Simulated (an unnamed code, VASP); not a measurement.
**WC: VASP beside the unnamed code**

```
CELL_PARAMETERS angstrom
2.89841 0.00000 0.00000
-1.44921 2.51010 0.00000
0.00000 0.00000 2.82778
ATOMIC_POSITIONS crystal
W 0.00000 0.00000 0.00000
C 0.66667 0.33333 0.50000
```

Alike in both runs: functional PBEsol; k mesh 18 × 18 × 14; occupations gaussian, width 0.1 eV; no spin polarisation.

The unnamed code relaxed the structure, and its values are those at the end. VASP's run is a single point on that final structure, the one shown.

|  | VASP | unnamed code |
| --- | --- | --- |
| version | VASP 6.6.1 | unnamed code |
| potentials or method | VASP PAW PBE potentials, release 64 (W_sv, C_h) | scalar-relativistic, plane waves, PAW |
| plane-wave cutoff (eV) | 1300 | 420 |
| valence electrons in the cell | 18 | 18 |

```csv
,VASP,unnamed code,unnamed code less VASP
gap on the k mesh at the Fermi level (eV),none,none,-
pressure (GPa),1.2,0.0,-1.19
```

VASP's potentials were made for PBE, not for PBEsol. A gap of «none» marks a metal or a gap that the smearing closes. With one functional, cell and mesh, what is left measures potentials, basis and numerics.

Neither program's run includes spin-orbit coupling.

Time and hardware:

- unnamed code: 27 s of wall time on 1 thread of an Intel Xeon 6975P-C (Granite Rapids), started by `dft run input.yaml --threads 1 --pin off --max-ram 2560MiB --backend cpu --events-out ev --progress --plain --runs-dir out`.

Each time is that of a single run on a shared host, so it is rough. The unnamed code's time covers its whole relaxation, of 6 steps. The unnamed code was a development build.
